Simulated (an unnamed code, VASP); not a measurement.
**Two plane-wave programs on Sn4F**

```xyz
10
Lattice="5.0687 0.0000 0.0593 0.0000 9.2863 0.0000 -0.0069 0.0000 5.4942" Properties=species:S:1:pos:R:3 pbc="T T T"
Sn    2.7950    1.4352    1.2656
Sn    2.2702    6.0783    1.5407
Sn    4.7956    8.0088    0.9237
Sn    0.2696    3.3657    1.8826
Sn    0.2662    1.2775    4.6297
Sn    4.7921    5.9206    3.6708
Sn    2.7915    3.2080    4.0127
Sn    2.2667    7.8512    4.2878
F    -0.0035    0.0000    2.7471
F     0.0000    4.6432    0.0000
```

Change from the starting cell: the structure that the rattled cell fell into.

Alike in both runs: functional PBE; k mesh 8 × 4 × 8; occupations gaussian, width 0.1 eV; no spin polarisation.

The unnamed code relaxed the structure, and its values are those at the end. VASP's run is a single point on that final structure, the one shown.

```csv
,VASP,unnamed code
version,VASP 6.6.1,unnamed code
potentials or method,"VASP PAW PBE potentials, release 64 (Sn_d, F)","scalar-relativistic, plane waves, PAW"
plane-wave cutoff (eV),520,420
valence electrons in the cell,126,126
```

The unnamed code gave:

- gap on the k mesh at the Fermi level (eV): none
- pressure (GPa): 0.0
- rms of the force components (eV/Å): 0.001

Which values does VASP return?

gap on the k mesh at the Fermi level (eV): none; pressure (GPa): -0.1; rms of the force components (eV/Å): 0.008.

A gap of «none» marks a metal or a gap that the smearing closes.

Run times:

- unnamed code: 16 min of wall time on 1 thread of an Intel Xeon at 2.7 GHz, started by `dft run input.yaml --threads 1 --pin off --max-ram 2560MiB --backend cpu --events-out ev --progress --plain --runs-dir out`.

Each run was timed once on a host shared with other jobs, which can slow it. The unnamed code's time covers its whole relaxation, of 7 steps. The unnamed code was a development build. These times show the scale of the cost.
